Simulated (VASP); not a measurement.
Set up this calculation in VASP 6.6.1, as the native input.

```
Task                   : single point
Functional             : LDA
Potentials or basis    : VASP PAW LDA potentials, release 64 (Pb_d)
Cutoff                 : 500 eV
k mesh                 : 17 × 17 × 17
Occupations            : fermi-dirac, width 0.08 eV
Spin                   : no spin polarisation
Dipole correction      : no
Further INCAR settings : ALGO = Normal; EDIFF = 1e-06; NBANDS = 13
```

The structure of Pb lies in POSCAR:

```
Pb
1.0
   -1.5483357237      1.5483357237      1.5483357237
    1.5483357237     -1.5483357237      1.5483357237
    1.5483357237      1.5483357237     -1.5483357237
Pb
1
Direct
    0.0000000000      0.0000000000      0.0000000000
```

This isn't the form of Pb at room conditions, which is fcc.

One way to write it, as run:

INCAR

```
  PREC = Accurate
  ENCUT = 500
  EDIFF = 1E-6
  ISMEAR = -1
  SIGMA = 0.08
  LREAL = F
  LASPH = T
  NELM = 120
  ALGO = Normal
  ISIF = 2
  LWAVE = F
  LCHARG = F
  GGA = CA
  NBANDS = 13
  GGA_COMPAT = F
```

KPOINTS

```
Automatic mesh
0
Gamma
  17 17 17
```

Potentials or basis: VASP PAW LDA potentials, release 64 (Pb_d).

Launch:

```bash
$ cat potpaw_LDA.64/Pb_d/POTCAR > POTCAR
$ mpirun -np 1 vasp_std > vasp.out
```

It gave:

- Pressure: 181.7 GPa
- Band gap on the k mesh: zero (bands 7 and 8 overlap by 14.75 eV)

Caveat: the cell stands under pressure; spin-orbit coupling is left out, which moves the levels of the heavy elements.

It took 14 s on 1 thread of Intel Xeon 8481C, with other jobs on the host, peak memory 0.14 GiB.
